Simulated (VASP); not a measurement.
# InAs (F-43m) in VASP: a series of runs, part 2 of 2

VASP 6.6.1. The steps go on from the part before.

## Step 3: Relaxation of cell and atoms, LDA

This run uses another cell than the first one, of 28.37 Å³/atom.

INCAR reads:

```
SYSTEM = InAs
PREC = Accurate
ENCUT = 500
EDIFF = 1E-7
ISMEAR = 0
SIGMA = 0.1
LREAL = .False.
LASPH = .True.
NELM = 120
ALGO = Normal
ISIF = 3
LWAVE = .False.
LCHARG = .False.
IBRION = 2
NSW = 100
EDIFFG = -0.002
GGA_COMPAT = .False.
NELMIN = 4
```

KPOINTS reads:

```
regular mesh
0
Gamma
  12 12 12
  0 0 0
```

POSCAR reads:

```
InAs
1.0
    0.0000000000      3.0500000000      3.0500000000
    3.0500000000      0.0000000000      3.0500000000
    3.0500000000      3.0500000000      0.0000000000
In As
1 1
Direct
    0.0000000000      0.0000000000      0.0000000000
    0.2500000000      0.2500000000      0.2500000000
```

Potentials or basis: VASP PAW LDA potentials, release 64 (In_d, As).

Started as:

```sh
> cat potpaw_LDA.64/In_d/POTCAR potpaw_LDA.64/As/POTCAR > POTCAR
> mpirun -np 1 vasp_std > vasp.out
```

OUTCAR:

```text
SYSTEM = InAs
   PREC = Accurate
   ENCUT = 500
   EDIFF = 1E-7
   ISMEAR = 0
   LREAL = .False.
   LASPH = .True.
   NELM = 120
   ISIF = 3
   IBRION = 2
   NSW = 100
   EDIFFG = -0.002
   NELMIN = 4

 ion  position               nearest neighbor table
   1  0.000  0.000  0.000-   2 2.64   2 2.64   2 2.64   2 2.64
   2  0.250  0.250  0.250-   1 2.64   1 2.64   1 2.64   1 2.64

  LATTYP: Found a face centered cubic cell.
 ALAT       =     6.1000000000

  Lattice vectors:

 A1 = (   0.0000000000,   3.0500000000,   3.0500000000)
 A2 = (   3.0500000000,   0.0000000000,   3.0500000000)
 A3 = (   3.0500000000,   3.0500000000,   0.0000000000)

Analysis of symmetry for initial positions (statically):
=====================================================================
 Subroutine PRICEL returns:
 Original cell was already a primitive cell.

[... 186 lines left out ...]
      6      -7.6765      2.00000
      7       3.5449      2.00000
      8       4.0718      1.60919
      9       4.0718      1.60919
     10       4.0718      1.60918
     11       7.8829      0.00000
     12       7.8829      0.00000
     13       7.8829      0.00000
[... 439 lines left out ...]
--------------------------------------- Ionic step        3  -------------------------------------------

 number of electron      17.9999992 magnetization

 Free energy of the ion-electron system (eV)
  ---------------------------------------------------
  ext. energy  EPLUGINS =         0.00000000
  ---------------------------------------------------
  free energy    TOTEN  =        -9.03033688 eV

  energy without entropy =       -9.03018746  energy(sigma->0) =       -9.03026217

 E-fermi :   4.4753     XC(G=0):  -9.4459

 val. band max:        4.4174685090   @ k =   0.0000   0.0000   0.0000
 cond. band min:       5.1530997483   @ k =   0.0833   0.0000   0.0000
 fundamental gap:      0.7356312393
 Fermi energy:         4.4752512470

 k-point     1 :       0.0000    0.0000    0.0000
  band No.  band energies     occupation
      1      -9.9552      2.00000
      2      -9.9552      2.00000
      3      -9.9552      2.00000
      4      -9.8233      2.00000
      5      -9.8233      2.00000
      6      -7.5477      2.00000
      7       4.0629      2.00000
      8       4.4175      1.58617
      9       4.4175      1.58617
     10       4.4175      1.58617
     11       8.2441      0.00000
     12       8.2441      0.00000
     13       8.2441      0.00000
[... 397 lines left out ...]
  FREE ENERGIE OF THE ION-ELECTRON SYSTEM (eV)
  ---------------------------------------------------
  free  energy   TOTEN  =        -9.0303368778 eV

  energy  without entropy=       -9.0301874552  energy(sigma->0) =       -9.03026217

 reached required accuracy - stopping structural energy minimisation
```

OSZICAR:

```text
N       E                     dE             d eps       ncg     rms          rms(c)
DAV:   1     0.113717515604E+03    0.11372E+03   -0.83644E+03  1872   0.145E+03
DAV:   2    -0.506390285607E+00   -0.11422E+03   -0.11106E+03  1937   0.321E+02
DAV:   3    -0.907593353515E+01   -0.85695E+01   -0.84521E+01  2472   0.928E+01
[... 26 lines left out ...]
DAV:   4    -0.903047902728E+01    0.28130E-04   -0.68615E-04  1912   0.284E-01    0.192E-01
DAV:   5    -0.903035247183E+01    0.12656E-03   -0.78978E-05  2363   0.986E-02    0.829E-02
DAV:   6    -0.903033739355E+01    0.15078E-04   -0.29920E-05  2765   0.664E-02    0.119E-02
DAV:   7    -0.903033695392E+01    0.43963E-06   -0.34645E-06  2379   0.348E-02    0.266E-03
DAV:   8    -0.903033687778E+01    0.76136E-07   -0.46515E-07  1867   0.166E-02
   3 F= -.90303369E+01 E0= -.90302622E+01  d E =-.115582E-01
```

Run time: 75 s. Hardware: 1 thread of Intel Xeon 8481C, shared host; peak memory 0.2 GiB.

Results:

- Free energy: -9.0303 eV
- Relaxed volume: 27.42 Å³/atom
- Relaxed cell: a = 4.265 Å, b = 4.265 Å, c = 4.265 Å, α = 60.00°, β = 60.00°, γ = 60.00°
- Space group after relaxing (to 0.1 Å): F-43m (No. 216)
- Energy gained by relaxing: 5.8 meV/atom
- Ionic steps: 3
- Pressure after relaxing: 0.0 GPa
- Band gap on the k mesh: zero (filled and empty bands touch)

The path:
| step | energy change (eV) | largest force (eV/Å) | pressure (GPa) | volume (Å³) |
| --- | --- | --- | --- | --- |
| 1 | 0.0000 | 0.0000 | -1.90 | 56.75 |
| 2 | -0.0092 | 0.0000 | 0.93 | 54.03 |
| 3 | -0.0116 | 0.0000 | -0.01 | 54.85 |

Final structure:
```xyz
2
Lattice="0.0000 3.0156 3.0156 3.0156 0.0000 3.0156 3.0156 3.0156 0.0000" Properties=species:S:1:pos:R:3 pbc="T T T"
In    0.0000    0.0000    0.0000
As    1.5078    1.5078    1.5078
```

Levels at points of the mesh, in eV from the Fermi level:
| k point | band 6 | band 7 | band 8 | band 9 | band 10 | band 11 | band 12 | band 13 |
| --- | --- | --- | --- | --- | --- | --- | --- | --- |
| (0.00, 0.00, 0.00) | -12.02 | -0.41 | -0.06 | -0.06 | -0.06 | 3.77 | 3.77 | 3.77 |
| (0.50, 0.00, 0.00) | -10.52 | -5.93 | -1.07 | -1.07 | 0.77 | 4.55 | 4.55 | 6.64 |
| (0.50, 0.50, 0.00) | -9.96 | -6.01 | -2.43 | -2.43 | 1.35 | 1.90 | 8.99 | 9.13 |

Caveat: semilocal functionals underestimate gaps, and a narrow one can read as zero; spin-orbit coupling is left out, which moves the levels of the heavy elements.

The gap in the log of VASP goes by the Fermi energy; the results here count the filled bands.